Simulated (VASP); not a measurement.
# Al6Co3Pd7 (P1) in VASP: single point with PBE

Aim: the single point of Al6Co3Pd7 with PBE.

Everything below comes from runs of VASP 6.6.1. Logs are shortened: lines on timing, memory, paths and dates and some standing lists are left out, and cuts for length are marked.

### 1 The cell of the first run

The typed cell holds 16 atoms: a = 6.638 Å, b = 6.721 Å, c = 6.565 Å, α = 107.10°, β = 109.14°, γ = 111.83°.

### 2 Single point, PBE, collinear spin, ferromagnetic start

Contents of INCAR:

```
SYSTEM = Al6Co3Pd7
PREC = Accurate
ENCUT = 540
EDIFF = 1E-6
ISMEAR = 0
SIGMA = 0.1
LREAL = .FALSE.
LASPH = .TRUE.
NELM = 200
ALGO = Normal
ISIF = 2
LWAVE = .FALSE.
LCHARG = .FALSE.
ISPIN = 2
MAGMOM = 0 0 0 0 0 0 3 3 3 0 0 0 0 0 0 0
LORBIT = 11
LMAXMIX = 4
GGA = PE
ISYM = 0
NBANDS = 76
GGA_COMPAT = .FALSE.
KPAR = 8
```

Contents of KPOINTS:

```
regular mesh
0
G
  3 3 3
  0 0 0
```

Contents of POSCAR:

```
Al6Co3Pd7
1.0
   -3.9282186282      3.7076149867     -3.8583668898
    4.0143943546      3.7793464364      3.8439226130
    3.8798538452     -3.6931707100     -3.7955578300
Al Co Pd
6 3 7
Direct
    0.2422344573     -0.0049741465      0.7347419236
    0.7834215378      0.0343817454      0.2646767286
    0.5226527759      0.2950975365      0.2931733398
   -0.0072218491      0.7274966246      0.2433388782
    0.4861396034      0.4878014100     -0.0173873204
    0.2297366252      0.7161230297      0.9800439717
    0.2412321834      0.2390568279      0.5088010482
    0.7565907367      0.7565388945      0.4555337923
    0.7024386576      0.2526016180      0.0112149033
   -0.0076508198      0.2317067869      0.7529528541
    0.4780395206      0.9916673414      0.4615561804
    0.7434697447      0.4978269497      0.7625045711
    0.5182291153      0.7808618682      0.7928615261
    0.0025301855      0.5082267474      0.5025278498
    1.0469177204      0.9935872813      1.0239341942
    0.2619365200      0.4996562736      0.2543689712
```

Potentials or basis: VASP PAW PBE potentials, release 64 (Al, Co, Pd).

Command:

```bash
> cat potpaw_PBE.64/Al/POTCAR potpaw_PBE.64/Co/POTCAR potpaw_PBE.64/Pd/POTCAR > POTCAR
> mpirun -np 8 vasp_std > vasp.out
```

OUTCAR:

```text
SYSTEM = Al6Co3Pd7
   PREC = Accurate
   ENCUT = 540
   EDIFF = 1E-6
   ISMEAR = 0
   LREAL = .FALSE.
   LASPH = .TRUE.
   NELM = 200
   ISIF = 2
   ISPIN = 2
   LORBIT = 11
   GGA = PE
   ISYM = 0

 ion  position               nearest neighbor table
   1  0.242  0.995  0.735-   9 2.49   7 2.51   8 2.62  15 2.63  14 2.68   4 2.69  10 2.70   5 2.71
                            13 2.72  11 2.74   6 2.80   3 3.06
   2  0.783  0.034  0.265-   7 2.47   8 2.52   9 2.58  13 2.59  14 2.62  10 2.68  11 2.71  15 2.75
                             4 2.88   3 2.89   6 2.98   5 3.01
   3  0.523  0.295  0.293-   9 2.51   8 2.56  11 2.56  12 2.57  16 2.58  14 2.58  15 2.58   7 2.68
                             5 2.71   2 2.89   1 3.06   6 3.19
   4  0.993  0.727  0.243-   8 2.44  14 2.56  15 2.60  11 2.61   9 2.62  12 2.63   1 2.69   6 2.69
                             5 2.72  16 2.75   7 2.82   2 2.88
   5  0.486  0.488  0.983-   9 2.51  12 2.57   7 2.59   8 2.60  13 2.60  10 2.65  16 2.67   6 2.68
                             1 2.71   3 2.71   4 2.72   2 3.01
   6  0.230  0.716  0.980-  13 2.57  15 2.57  14 2.61  12 2.61  16 2.63  11 2.65  10 2.66   5 2.68
                             4 2.69   1 2.80   2 2.98   3 3.19
   7  0.241  0.239  0.509-   2 2.47   1 2.51   5 2.59  10 2.65  15 2.67   3 2.68  12 2.69  11 2.70
                            16 2.75  14 2.81   4 2.82  13 2.98
   8  0.757  0.757  0.456-   4 2.44   2 2.52   3 2.56   5 2.60   1 2.62  10 2.66  16 2.67  14 2.75
                            11 2.85  12 3.03  15 3.11  13 3.12
   9  0.702  0.253  0.011-   1 2.49   5 2.51   3 2.51   2 2.58   4 2.62  13 2.63  12 2.65  14 2.70
                            10 2.97  16 3.01  11 3.02
  10  0.992  0.232  0.753-   5 2.65   7 2.65   8 2.66   6 2.66   2 2.68   1 2.70  16 2.75  15 2.75
                            11 2.78  14 2.82  12 2.85   9 2.97
  11  0.478  0.992  0.462-   3 2.56   4 2.61   6 2.65   7 2.70   2 2.71  16 2.72   1 2.74  10 2.78
                            12 2.81   8 2.85  13 2.92   9 3.02  15 3.33
  12  0.743  0.498  0.763-   3 2.57   5 2.57   6 2.61   4 2.63   9 2.65   7 2.69  15 2.74  14 2.79
                            11 2.81  13 2.83  10 2.85   8 3.03
  13  0.518  0.781  0.793-   6 2.57   2 2.59   5 2.60   9 2.63   1 2.72  14 2.78  12 2.83  15 2.86
                            11 2.92  16 2.95   7 2.98   8 3.12
  14  0.003  0.508  0.503-   4 2.56   3 2.58   6 2.61   2 2.62   1 2.68   9 2.70  16 2.74   8 2.75
                            13 2.78  12 2.79   7 2.81  10 2.82
  15  0.047  0.994  0.024-   6 2.57   3 2.58   4 2.60   1 2.63   7 2.67  12 2.74  10 2.75   2 2.75
                            16 2.80  13 2.86   8 3.11  11 3.33
  16  0.262  0.500  0.254-   3 2.58   6 2.63   8 2.67   5 2.67  11 2.72  14 2.74  10 2.75   4 2.75
                             7 2.75  15 2.80  13 2.95   9 3.01

IMPORTANT INFORMATION: All symmetrisations will be switched off!
NOSYMM: (Re-)initialisation of all symmetry stuff for point group C_1.

----------------------------------------------------------------------------------------

                                     Primitive cell

  volume of cell :     226.1505

[... 161 lines left out ...]
 spin component 1

 k-point     1 :       0.0000    0.0000    0.0000
  band No.  band energies     occupation
      1      -0.2819      1.00000
      2       3.0063      1.00000
      3       3.1025      1.00000
      4       3.2404      1.00000
      5       3.3355      1.00000
      6       3.4305      1.00000
[... 997 lines left out ...]
     68      12.9469      0.00000
     69      13.2654      0.00000
 Fermi energy:         9.4943686894

 spin component 2

 k-point     1 :       0.0000    0.0000    0.0000
  band No.  band energies     occupation
      1      -0.2889      1.00000
      2       3.0063      1.00000
      3       3.0928      1.00000
      4       3.2379      1.00000
      5       3.3267      1.00000
      6       3.4207      1.00000
[... 997 lines left out ...]
     68      12.9524      0.00000
     69      13.2910      0.00000
 [bands above 69 left out]

------------------------ aborting loop because EDIFF is reached ----------------------------------------

  FORCE on cell =-STRESS in cart. coord.  units (eV):
  Direction    XX          YY          ZZ          XY          YZ          ZX
  --------------------------------------------------------------------------------------
  -------------------------------------------------------------------------------------
  Total       -0.4055670     -0.8776509     -0.6645867      0.0424948      0.0338905     -0.0473638
  in kB       -2.8732652     -6.2177736     -4.7083071      0.3010571      0.2400991     -0.3355519
  external PRESSURE =      -4.5997819 kB  Pullay stress =       0.0000000 kB

 VOLUME and BASIS-vectors are now :
 -----------------------------------------------------------------------------
  energy-cutoff  :      540.00
  volume of cell :      226.15
      direct lattice vectors                 reciprocal lattice vectors
    -3.928218628  3.707614987 -3.858366890    -0.000656490  0.133321522 -0.130396176
     4.014394355  3.779346436  3.843922613     0.125235538  0.132123014 -0.000542018
     3.879853845 -3.693170710 -3.795557830     0.127498702 -0.001721145 -0.131460831

 POSITION                                       TOTAL-FORCE (eV/Angst)
 -----------------------------------------------------------------------------------
      5.89357      1.94513      0.10142        -0.003497     -0.001582     -0.002553
     -1.91252      2.05707     -3.89516         0.001892      0.001551      0.009037
      0.26901      1.97033     -1.99501         0.035885     -0.017816     -0.012449
     -0.03527      5.53161     -1.95767         0.011411     -0.026110     -0.021445
      3.86096      0.01703     -3.73020        -0.009928      0.012594      0.036114
      5.77477     -0.06122     -1.85350        -0.015438     -0.001476      0.003257
[... 8 lines left out ...]
      3.89721      3.84067      3.54740        -0.004079     -0.020292      0.026264
      1.96379      1.92011     -0.05548         0.002241      0.004124     -0.040320
 -----------------------------------------------------------------------------------
    total drift:                               -0.005928      0.004782      0.001942

  FREE ENERGIE OF THE ION-ELECTRON SYSTEM (eV)
  ---------------------------------------------------
  free  energy   TOTEN  =       -87.5194310867 eV

  energy  without entropy=      -87.4735479985  energy(sigma->0) =      -87.49648954

 total charge

# of ion       s       p       d       tot
------------------------------------------
    1        0.400   0.376   0.000   0.776
    2        0.406   0.367   0.000   0.773
    3        0.407   0.381   0.000   0.788
    4        0.398   0.389   0.000   0.786
    5        0.399   0.389   0.000   0.788
    6        0.395   0.376   0.000   0.771
[... 8 lines left out ...]
   15        0.519   0.521   8.566   9.607
   16        0.509   0.519   8.545   9.574
--------------------------------------------------
tot          7.171   7.094  82.099  96.364

 magnetization (x)

# of ion       s       p       d       tot
------------------------------------------
    1       -0.001  -0.004   0.000  -0.005
    2       -0.002  -0.005   0.000  -0.007
    3       -0.001  -0.001   0.000  -0.003
    4        0.000  -0.003   0.000  -0.002
    5       -0.002  -0.002   0.000  -0.004
    6        0.002  -0.002   0.000   0.000
[... 8 lines left out ...]
   15       -0.004  -0.004   0.003  -0.004
   16       -0.002  -0.006   0.010   0.002
--------------------------------------------------
tot         -0.010  -0.044   0.819   0.766
```

Wall time 43 min (8 MPI ranks of AMD EPYC 7R13 (Zen 3), shared host); peak memory 0.72 GiB.

Results:

```yaml
Free_energy: -87.5194 eV
Pressure: -0.5 GPa
Largest_force: 0.093 eV/Å
Net_moment: 0.72 μB per cell
Site_moments: Al -0.01, -0.00, +0.00 (each value once); Co +0.95, +0.24, -0.36; Pd -0.01, -0.00, +0.00 (each value once) μB
Valence_electrons_inside_the_program's_atomic_spheres: Al 0.78, 0.77, 0.79 (each value once); Co 8.16, 8.19 (each value once); Pd 9.57, 9.59, 9.63, 9.53, 9.67, 9.61 (each value once)
```

Forces on the atoms (eV/Å):
```
Al  -0.003 -0.002 -0.003
Al   0.002  0.002  0.009
Al   0.036 -0.018 -0.012
Al   0.011 -0.026 -0.021
Al  -0.010  0.013  0.036
Al  -0.015 -0.001  0.003
Co  -0.012 -0.048 -0.027
Co  -0.033  0.083  0.023
Co   0.005  0.003  0.010
Pd   0.026  0.006 -0.011
Pd  -0.008 -0.014  0.000
Pd   0.032  0.004 -0.012
Pd  -0.020  0.016  0.001
Pd  -0.008 -0.001  0.017
Pd  -0.004 -0.020  0.026
Pd   0.002  0.004 -0.040
```

Caveat: the k points lie up to 0.38 Å⁻¹ apart.
